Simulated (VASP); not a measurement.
Set up this calculation in VASP 6.6.1, as the native input.

```yaml
Task: single point
Functional: PBEsol
Potentials_or_basis: VASP PAW PBE potentials, release 64 (Ra_sv, Si)
Cutoff: 520 eV
k_mesh: 10 × 10 × 6
Occupations: gaussian, width 0.05 eV
Spin: no spin polarisation
Dipole_correction: no
Further_INCAR_settings: ALGO = Normal; EDIFF = 1e-06; NBANDS = 16
```

The structure of RaSi2 lies in POSCAR:

```
RaSi2
1.0
    4.0558104212      0.0000000000      0.0000000000
   -2.0279052106      3.5124348577      0.0000000000
    0.0000000000      0.0000000000      5.4670659549
Ra Si
1 2
Direct
    0.0000000000      0.0000000000      0.0000000000
    0.3333333333      0.6666666667      0.4413661350
    0.6666666667      0.3333333333      0.5586338650
```

These files were run (other wordings do the same):

INCAR

```
SYSTEM = RaSi2
ALGO = Normal
EDIFF = 1E-6
ENCUT = 520
GGA = PS
ISIF = 2
ISMEAR = 0
LASPH = .True.
LCHARG = .True.
LELF = .True.
LREAL = .False.
LVHAR = .True.
LWAVE = .False.
NBANDS = 16
NELM = 100
PREC = Accurate
SIGMA = 0.05
```

KPOINTS

```
k-points
0
Gamma
  10 10 6
  0 0 0
```

Potentials or basis: VASP PAW PBE potentials, release 64 (Ra_sv, Si).

Launch:

```bash
$ cat potpaw_PBE.64/Ra_sv/POTCAR potpaw_PBE.64/Si/POTCAR > POTCAR
$ mpirun -np 1 vasp_std > vasp.out
```

It gave:

```yaml
Pressure: 0.0 GPa
Band_gap_on_the_k_mesh: zero (bands 9 and 10 overlap by 0.98 eV)
```

Caveat: the PAW data sets were made with another functional, which shifts forces and pressure a little; spin-orbit coupling is left out, which moves the levels of the heavy elements.

Wall time 49 s on 1 thread of Intel(R) Xeon(R) Platinum 8488C (Sapphire Rapids), with other jobs on the host, peak memory 0.25 GiB.
